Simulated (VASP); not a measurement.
Write the native input for VASP 6.6.1 that does the following.

```yaml
Task: single point
Functional: PBE
Potentials_or_basis: VASP PAW PBE potentials, release 64 (Al, Fe, Co)
Cutoff: 520 eV
k_mesh: 8 × 4 × 4
Occupations: gaussian, width 0.2 eV
Spin: no spin polarisation
Dipole_correction: no
Further_INCAR_settings: ALGO = Fast; EDIFF = 1e-07; NBANDS = 34
```

The structure of Al4FeCo3 lies in POSCAR:

```
Al4FeCo3
1.0
    0.0000000000      0.0000000000      2.8574821000
    5.7084663000      0.0000000000      0.0000000000
    0.0000000000      5.7084663000      0.0000000000
Al Fe Co
4 1 3
Direct
    0.0000000000      0.7475010000      0.7475010000
    0.0000000000      0.7475010000      0.2524990000
    0.0000000000      0.2524990000      0.7475010000
    0.0000000000      0.2524990000      0.2524990000
    0.5000000000      0.5000000000      0.5000000000
    0.5000000000      0.5000000000      0.0000000000
    0.5000000000      0.0000000000      0.5000000000
    0.5000000000      0.0000000000      0.0000000000
```

The input as run:

INCAR

```
PREC     = Accurate       # precision mode
ENCUT    = 520            # plane-wave cutoff, eV
EDIFF    = 1E-7           # SCF threshold, eV
ISMEAR   = 0              # smearing method
SIGMA    = 0.2            # smearing width, eV
LREAL    = F              # projectors in reciprocal space
LASPH    = T              # aspherical terms in the spheres
NELM     = 60             # most SCF steps
ALGO     = Fast           # electronic algorithm
ISIF     = 2              # what is computed and relaxed
LWAVE    = F              # write WAVECAR
LCHARG   = F              # write CHGCAR
GGA      = PE             # functional
NBANDS   = 34             # bands
```

KPOINTS

```
regular mesh
0
Gamma
  8 4 4
```

Potentials or basis: VASP PAW PBE potentials, release 64 (Al, Fe, Co).

The run is started by

```sh
$ cat potpaw_PBE.64/Al/POTCAR potpaw_PBE.64/Fe/POTCAR potpaw_PBE.64/Co/POTCAR > POTCAR
$ mpirun -np 1 vasp_std > vasp.out
```

Results of the run:

```json
{
  "Pressure": "-0.1 GPa",
  "Largest force": "0.018 eV/Å",
  "Band gap on the k mesh": "zero (an odd number of electrons rules out a gap without spin polarisation)"
}
```

Caveat: the run has no spin polarisation.

It took 73 s on 1 thread of AMD EPYC 9R45 96-Core Processor (Zen 5), with other jobs on the host, peak memory 0.22 GiB.
